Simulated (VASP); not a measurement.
# SmFeAsO (P4/nmm) in VASP: single point with PBE

Aim: the single point of SmFeAsO with PBE.

Everything below comes from runs of VASP 6.6.1. Logs are shortened: lines on timing, memory, paths and dates and some standing lists are left out, and cuts for length are marked.

### Step 1. The cell of the first run

The structure is tetragonal, space group P4/nmm (No. 129). Conventional cell: a = 3.964 Å, b = 3.964 Å, c = 8.402 Å, α = 90.00°, β = 90.00°, γ = 90.00°. Sm (site symmetry 4mm) has 4 O at 2.29 Å within 3.0 Å. Within 3.1 Å of Fe (site symmetry -4m2) lie 4 As at 2.32 Å and 4 Fe at 2.80 Å. As (site symmetry 4mm) has 4 Fe at 2.32 Å within 3.1 Å. O (site symmetry -4m2) has 4 Sm at 2.29 Å and 4 O at 2.80 Å within 3.0 Å.

### Step 2. Single point, PBE

File INCAR:

```
ALGO     = Normal         # electronic algorithm
EDIFF    = 1E-6           # SCF threshold, eV
ENCUT    = 600            # plane-wave cutoff, eV
GGA      = PE             # functional
GGA_COMPAT= F            
ISIF     = 2              # what is computed and relaxed
ISMEAR   = 0              # smearing method
LASPH    = T              # aspherical terms in the spheres
LCHARG   = F              # write CHGCAR
LMAXMIX  = 6              # l up to which the mixer works
LREAL    = F              # projectors in reciprocal space
LWAVE    = F              # write WAVECAR
NBANDS   = 45             # bands
NELM     = 200            # most SCF steps
PREC     = Accurate       # precision mode
SIGMA    = 0.05           # smearing width, eV
```

File KPOINTS:

```
k-points
0
Gamma
  8 8 4
```

File POSCAR:

```
SmFeAsO
1.0
    3.9639547366      0.0000000000      0.0000000000
    0.0000000000      3.9639547366      0.0000000000
    0.0000000000      0.0000000000      8.4016173672
Sm Fe As O
2 2 2 2
Direct
    0.5000000000      0.0000000000      0.1376425149
    0.0000000000      0.5000000000      0.8623574851
    0.0000000000      0.0000000000      0.5000000000
    0.5000000000      0.5000000000      0.5000000000
    0.5000000000      0.0000000000      0.6432923878
    0.0000000000      0.5000000000      0.3567076122
    0.0000000000      0.0000000000      0.0000000000
    0.5000000000      0.5000000000      0.0000000000
```

Potentials or basis: VASP PAW PBE potentials, release 64 (Sm, Fe, As, O).

Run with:

```sh
$ cat potpaw_PBE.64/Sm/POTCAR potpaw_PBE.64/Fe/POTCAR potpaw_PBE.64/As/POTCAR potpaw_PBE.64/O/POTCAR > POTCAR
$ mpirun -np 1 vasp_std > vasp.out
```

OUTCAR:

```text
EDIFF = 1E-6
   ENCUT = 600
   GGA = PE
   ISIF = 2
   ISMEAR = 0
   LASPH = T
   LREAL = F
   NELM = 200
   PREC = Accurate

 ion  position               nearest neighbor table
   1  0.500  0.000  0.138-   7 2.29   8 2.29   8 2.29   7 2.29
   2  0.000  0.500  0.862-   7 2.29   8 2.29   7 2.29   8 2.29
   3  0.000  0.000  0.500-   5 2.32   6 2.32   6 2.32   5 2.32   4 2.80   4 2.80   4 2.80   4 2.80

   4  0.500  0.500  0.500-   5 2.32   6 2.32   5 2.32   6 2.32   3 2.80   3 2.80   3 2.80   3 2.80

   5  0.500  0.000  0.643-   3 2.32   4 2.32   4 2.32   3 2.32
   6  0.000  0.500  0.357-   3 2.32   4 2.32   3 2.32   4 2.32
   7  0.000  0.000  0.000-   1 2.29   2 2.29   2 2.29   1 2.29
   8  0.500  0.500  0.000-   1 2.29   2 2.29   1 2.29   2 2.29

  LATTYP: Found a simple tetragonal cell.
 ALAT       =     3.9639547366
 C/A-ratio  =     2.1195038605

  Lattice vectors:

 A1 = (   3.9639547366,   0.0000000000,   0.0000000000)
 A2 = (   0.0000000000,   3.9639547366,   0.0000000000)
 A3 = (   0.0000000000,   0.0000000000,   8.4016173672)

Analysis of symmetry for initial positions (statically):
=====================================================================
 Subroutine PRICEL returns:
 Original cell was already a primitive cell.

 Routine SETGRP: Setting up the symmetry group for a
 simple tetragonal supercell.

 Subroutine GETGRP returns: Found 16 space group operations
 (whereof  8 operations were pure point group operations)
 out of a pool of 16 trial point group operations.

The static configuration has the point symmetry D_2d.
 The point group associated with its full space group is D_4h.

Analysis of symmetry for dynamics (positions and initial velocities):
=====================================================================
 Subroutine PRICEL returns:
 Original cell was already a primitive cell.

 Routine SETGRP: Setting up the symmetry group for a
 simple tetragonal supercell.

 Subroutine GETGRP returns: Found 16 space group operations
 (whereof  8 operations were pure point group operations)
 out of a pool of 16 trial point group operations.

The dynamic configuration has the point symmetry D_2d.
 The point group associated with its full space group is D_4h.

 Subroutine INISYM returns: Found 16 space group operations
 (whereof  8 operations are pure point group operations),
 and found     1 'primitive' translations

[... 107 lines left out ...]
   LREAL  =      F    real-space projection
   EDIFFG = 0.1E-04   stopping-criterion for IOM
   NSW    =      0    number of steps for IOM
   IBRION =     -1    ionic relax: 0-MD 1-quasi-New 2-CG
   NFREE  =      0    steps in history (QN), initial steepest desc. (CG)
   ISIF   =      2    stress and relaxation
   ISYM   =      2    0-nonsym 1-usesym 2-fastsym
   POTIM  = 0.5000    time-step for ionic-motion
   TEBEG  =    0.0;   TEEND  =   0.0 temperature during run
   PSTRESS=    0.0 pullay stress
   NELECT =      70.0000    total number of electrons
   NUPDOWN=      -1.0000    fix difference up-down
   EMIN   =  10.00;   EMAX   =-10.00  energy-range for DOS
   EFERMI =   0.00;   METHOD = LEGACY
   ISMEAR =     0;   SIGMA  =   0.05  broadening in eV -4-tet -1-fermi 0-gaus
   EFERMI_NEDOS =   21; number of points for ismear=-14 and -15
   IALGO  =     38    algorithm
   IMIX   =      4    mixing-type and parameters
     AMIX     =   0.40;   BMIX     =  1.00
     AMIX_MAG =   1.60;   BMIX_MAG =  1.00
  volume/ion in A,a.u.               =      16.50       111.36
  Fermi-wavevector in a.u.,A,eV,Ry     =   1.325056  2.503992 23.888731  1.755772
  Thomas-Fermi vector in A             =   2.454545
   LORBIT       =      0    0 simple, 1 ext, 2 COOP (PROOUT), +10 PAW based schemes
   GGA     = PE    functional components
   LHFCALC =     F    Hartree Fock is set to
   AEXX    =    0.0000 exact exchange contribution
   IVDW    =     0    specifies the selected vdW correction
   LEPSILON=     F    determine dielectric tensor
   LRPA    =     F    only Hartree local field effects (RPA)
 non-spin polarized calculation
 Gauss-broadening in eV      SIGMA  =   0.05
  energy-cutoff  :      600.00
  volume of cell :      132.01
 maximum number of plane-waves:      4432
 NGX is ok and might be reduce to    32
   NGX = 15   NGY = 15   NGZ = 33

 number of electron      69.9999995 magnetization

 Free energy of the ion-electron system (eV)
  ---------------------------------------------------
  ext. energy  EPLUGINS =         0.00000000
  ---------------------------------------------------
  free energy    TOTEN  =       -58.60501884 eV

  energy without entropy =      -58.54211298  energy(sigma->0) =      -58.57356591

 E-fermi :   4.6546     XC(G=0): -11.0712

 val. band max:        4.6514550787   @ k =   0.3750   0.2500   0.5000
 cond. band min:       4.6557563774   @ k =   0.5000   0.2500   0.5000
 fundamental gap:      0.0043012987
 Fermi energy:         4.6546344792

 k-point     1 :       0.0000    0.0000    0.0000
  band No.  band energies     occupation
      1     -34.6281      2.00000
      2     -34.5265      2.00000
      3     -16.0394      2.00000
      4     -14.4227      2.00000
      5     -14.4227      2.00000
      6     -14.1112      2.00000
[... 1141 lines left out ...]
     44       4.9729      0.00000
     45       5.9076      0.00000

 [... further k-points ...]
[... 5 lines left out ...]
  --------------------------------------------------------------------------------------
  -------------------------------------------------------------------------------------
  Total       -3.3263610     -3.3263610     -3.5734278      0.0000000     -0.0000000     -0.0000000
  in kB      -40.3700872    -40.3700872    -43.3685916      0.0000000     -0.0000000     -0.0000000
  external PRESSURE =     -41.3695887 kB  Pullay stress =       0.0000000 kB

 VOLUME and BASIS-vectors are now :
 -----------------------------------------------------------------------------
  energy-cutoff  :      600.00
  volume of cell :      132.01
      direct lattice vectors                 reciprocal lattice vectors
     3.963954737  0.000000000  0.000000000     0.252273315  0.000000000  0.000000000
     0.000000000  3.963954737  0.000000000     0.000000000  0.252273315  0.000000000
     0.000000000  0.000000000  8.401617367     0.000000000  0.000000000  0.119024702

 POSITION                                       TOTAL-FORCE (eV/Angst)
 -----------------------------------------------------------------------------------
      1.98198      0.00000      1.15642        -0.000000     -0.000000     -0.243660
      0.00000      1.98198      7.24520         0.000000     -0.000000      0.243660
      0.00000      0.00000      4.20081         0.000000     -0.000000      0.000000
      1.98198      1.98198      4.20081         0.000000      0.000000      0.000000
      1.98198      0.00000      5.40470         0.000000      0.000000      0.132236
      0.00000      1.98198      2.99692        -0.000000     -0.000000     -0.132236
      0.00000      0.00000      0.00000         0.000000     -0.000000      0.000000
      1.98198      1.98198      0.00000         0.000000      0.000000      0.000000
 -----------------------------------------------------------------------------------
    total drift:                                0.000000      0.000000     -0.000000

  FREE ENERGIE OF THE ION-ELECTRON SYSTEM (eV)
  ---------------------------------------------------
  free  energy   TOTEN  =       -58.6050188420 eV

  energy  without entropy=      -58.5421129817  energy(sigma->0) =      -58.57356591
```

stdout:

```text
POSCAR found type information on POSCAR SmFeAsO
 POSCAR found :  4 types and       8 ions
 scaLAPACK will be used
 LDA part: xc-table for (Slater+PW92), standard interpolation
 POSCAR, INCAR and KPOINTS ok, starting setup
 FFT: planning ... GRIDC
 FFT: planning ... GRID_SOFT
 FFT: planning ... GRID
 WAVECAR not read
 entering main loop
```

It took 27 min on 1 thread of Intel Xeon Platinum 8259CL at 2.50GHz (Skylake/Cascade Lake), shared host; peak memory 0.5 GiB.

What came out:

```
Free energy            : -58.6050 eV
Pressure               : -4.1 GPa
Largest force          : 0.244 eV/Å
Band gap on the k mesh : zero (bands 35 and 36 overlap by 0.18 eV)
```

Forces on the atoms (eV/Å):
```
Sm   0.000  0.000 -0.244
Sm   0.000  0.000  0.244
Fe   0.000  0.000  0.000
Fe   0.000  0.000  0.000
As   0.000  0.000  0.132
As   0.000  0.000 -0.132
O    0.000  0.000  0.000
O    0.000  0.000  0.000
```

Stress tensor (GPa, compression positive):
```
-4.04  0.00  0.00
 0.00 -4.04  0.00
 0.00  0.00 -4.34
```

Caveat: the cell stands under tension; spin-orbit coupling is left out, which moves the levels of the heavy elements; the run has no spin polarisation; semilocal functionals describe open f shells poorly, which spoils levels, moments and volumes. With open d or f shells a metallic result of PBE can be an artefact of self-interaction; +U or a hybrid may open a gap.
